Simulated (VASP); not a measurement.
TiAl2, 6 atoms in the cell. The typed cell holds 6 atoms: a = 6.291 Å, b = 6.326 Å, c = 4.124 Å, α = 89.01°, β = 89.96°, γ = 142.76°. 

| Quantity | Value |
| --- | --- |
| Program | VASP 6.6.1 |
| Task | single point |
| Functional | PBEsol |
| Potentials or basis | VASP PAW PBE potentials, release 64 (Ti_sv, Al) |
| Cutoff | 550 eV |
| k mesh | 6 × 6 × 6 |
| Occupations | gaussian, width 0.1 eV |
| Spin | no spin polarisation |
| Dipole correction | no |
| Second try | not_converged |
| Further INCAR settings | ALGO = All; EDIFF = 1e-06; NBANDS = 27 |

Potentials or basis: VASP PAW PBE potentials, release 64 (Ti_sv, Al).

Run with:

```bash
$ cat potpaw_PBE.64/Ti_sv/POTCAR potpaw_PBE.64/Al/POTCAR > POTCAR
$ mpirun -np 4 vasp_std > vasp.out
```

Hardware: 4 MPI ranks on Intel(R) Xeon(R) Platinum 8259CL CPU @ 2.50GHz (Skylake/Cascade Lake), with other jobs on the host.

Question: How long does it take, and how much memory?

Answer: It took 2.8 min on 4 MPI ranks on Intel(R) Xeon(R) Platinum 8259CL CPU @ 2.50GHz (Skylake/Cascade Lake), with other jobs on the host, peak memory 0.7 GiB a rank. Counts: scf iterations 27, k points 112.
